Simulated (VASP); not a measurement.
Set up this calculation in VASP 6.6.1, as the native input.

```yaml
Task: single point
Functional: PBE
Potentials_or_basis: VASP PAW PBE potentials, release 64 (Cd, Ru_pv, C, N)
Cutoff: 520 eV
k_mesh: 4 × 4 × 4
Occupations: gaussian, width 0.1 eV
Spin: collinear spin, ferromagnetic start
Starting_moments: "[0.0, 1.0, 0.0, 0.0, 0.0, 0.0, 0.0, 0.0, 0.0, 0.0, 0.0, 0.0, 0.0, 0.0] μB"
Dipole_correction: no
Further_INCAR_settings: ALGO = Normal; EDIFF = 1e-06; NBANDS = 57
```

The structure of CdRuC6N6 lies in POSCAR:

```
CdRuC6N6
1.0
    0.0000000000      5.1560000000      5.1560000000
    5.1560000000      0.0000000000      5.1560000000
    5.1560000000      5.1560000000      0.0000000000
Cd Ru C N
1 1 6 6
Direct
    0.0000000000      0.0000000000      0.0000000000
    0.5000000000      0.5000000000      0.5000000000
    0.8059542300      0.1940457700      0.1940457700
    0.1940457700      0.8059542300      0.1940457700
    0.1940457700      0.1940457700      0.8059542300
    0.1940457700      0.8059542300      0.8059542300
    0.8059542300      0.1940457700      0.8059542300
    0.8059542300      0.8059542300      0.1940457700
    0.6924941800      0.3075058200      0.3075058200
    0.3075058200      0.6924941800      0.3075058200
    0.3075058200      0.3075058200      0.6924941800
    0.3075058200      0.6924941800      0.6924941800
    0.6924941800      0.3075058200      0.6924941800
    0.6924941800      0.6924941800      0.3075058200
```

These files were run (other wordings do the same):

INCAR

```
SYSTEM = CdRuC6N6
PREC = Accurate
ENCUT = 520
EDIFF = 1E-6
ISMEAR = 0
SIGMA = 0.1
LREAL = .FALSE.
LASPH = .TRUE.
NELM = 150
ALGO = Normal
ISIF = 2
LWAVE = .FALSE.
LCHARG = .FALSE.
ISPIN = 2
MAGMOM = 0 1 0 0 0 0 0 0 0 0 0 0 0 0
LORBIT = 11
LMAXMIX = 4
GGA = PE
NBANDS = 57
KPAR = 2
```

KPOINTS

```
Automatic mesh
0
G
  4 4 4
  0 0 0
```

Potentials or basis: VASP PAW PBE potentials, release 64 (Cd, Ru_pv, C, N).

Launch:

```console
$ cat potpaw_PBE.64/Cd/POTCAR potpaw_PBE.64/Ru_pv/POTCAR potpaw_PBE.64/C/POTCAR potpaw_PBE.64/N/POTCAR > POTCAR
$ mpirun -np 2 vasp_std > vasp.out
```

Results of the run:

```
Pressure                                              : 9.2 GPa
Largest force                                         : 4.035 eV/Å
Band gap on the k mesh                                : zero (filled and empty bands overlap)
Net moment                                            : 1.99 μB per cell
Site moments                                          : Cd +0.42; Ru +0.11; C +0.18; N -0.01 μB
Valence electrons inside the program's atomic spheres : Cd 10.94; Ru 12.72; C 2.61; N 3.88
```

Caveat: the cell stands under pressure; forces of over 1 eV/Å act on the atoms, so gaps and moduli don't describe the material at rest.

Wall time 2.6 min on 2 MPI ranks on AMD EPYC 9R45 96-Core Processor (Zen 5), with other jobs on the host, peak memory 0.62 GiB a rank.
